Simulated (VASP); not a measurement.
# Cu: single point with r2SCAN

The system is Cu.

```xyz
4
Lattice="2.5635 0.0000 0.0000 -1.2818 2.2201 0.0000 0.0000 0.0000 8.3705" Properties=species:S:1:pos:R:3 pbc="T T T"
Cu    1.2818    2.2201    8.3705
Cu    1.2818    2.2201    4.1852
Cu    0.0000    1.4801    2.0926
Cu    1.2818    0.7400    6.2779
```

This isn't the form of Cu at room conditions, which is fcc.

```json
{"Program": "VASP 6.6.1", "Task": "single point", "Functional": "r2SCAN", "Potentials or basis": "VASP PAW PBE potentials, release 64 (Cu)", "Cutoff": "520 eV", "k mesh": "16 × 16 × 5", "Occupations": "fermi-dirac, width 0.1 eV", "Spin": "no spin polarisation"}
```

```json
{
 "Pressure": "-5.1 GPa",
 "Band gap on the k mesh": "zero (bands 22 and 23 overlap by 5.43 eV)"
}
```

Stress tensor (GPa, compression positive):
```
-5.18  0.00  0.00
 0.00 -5.18  0.00
 0.00  0.00 -5.00
```

Levels at points of the mesh, in eV from the Fermi level:
```csv
k point,band 19,band 20,band 21,band 22,band 23,band 24,band 25,band 26
"(0.00, 0.00, 0.00)",-2.17,-2.01,-2.01,-1.72,-1.72,-0.97,3.97,12.96
"(0.50, 0.00, 0.00)",-1.58,-1.56,-0.57,0.50,1.02,1.65,4.82,4.83
```

It took 3 min on 1 thread of Intel(R) Xeon(R) 6975P-C (Granite Rapids) (shared host), peak memory 0.23 GiB.

Caveat: the cell stands under tension; the PAW data sets were made with another functional, which shifts forces and pressure a little.
